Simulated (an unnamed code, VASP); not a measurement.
**SnO2: VASP beside the unnamed code**

```
Sn O
1.0
    -1.87290    1.87290    4.80050
     1.87290   -1.87290    4.80050
     1.87290    1.87290   -4.80050
Sn O
2 4
Direct
  0.75000 0.25000 0.50000
  0.00000 0.00000 0.00000
  0.79015 0.79015 0.00000
  0.95985 0.45985 0.50000
  0.20985 0.20985 0.00000
  0.54015 0.04015 0.50000
```

Alike in both runs: functional LDA; k mesh 10 × 10 × 10; occupations gaussian, width 0.05 eV; no spin polarisation.

The unnamed code relaxed the structure, and its values are those at the end. VASP's run is a single point on that final structure, the one shown.

|  | VASP | unnamed code |
| --- | --- | --- |
| version | VASP 6.6.1 | unnamed code |
| potentials or method | VASP PAW LDA potentials, release 64 (Sn_d, O) | scalar-relativistic, plane waves, PAW |
| plane-wave cutoff (eV) | 520 | 520 |
| valence electrons in the cell | 52 | 52 |

The unnamed code gave:

```
gap on the k mesh at the Fermi level (eV) : 3.45
least direct gap on the mesh (eV)         : 4.21
rms of the force components (eV/Å)        : 0.001
```

Task: Which values does VASP return?

Result: gap on the k mesh at the Fermi level (eV): 3.48; least direct gap on the mesh (eV): 4.25; rms of the force components (eV/Å): 0.025.

The unnamed code warns that its potentials were made for another functional, while VASP's fit it. LDA's correlation is that of Perdew and Zunger in VASP and of Perdew and Wang (1992) in the unnamed code. The unnamed code's warnings: stress scf threshold loose.

Run times:

- unnamed code: 54 s of wall time on 2 threads of an Arm Neoverse V1, started by `dft run input.yaml --threads 2 --pin off --max-ram 4096MiB --backend cpu --events-out ev --progress --plain --runs-dir out`.

Each time is that of a single run on a shared host, so it is rough. The unnamed code's time covers its whole relaxation, of 5 steps. The unnamed code was a development build. These times show the scale of the cost.
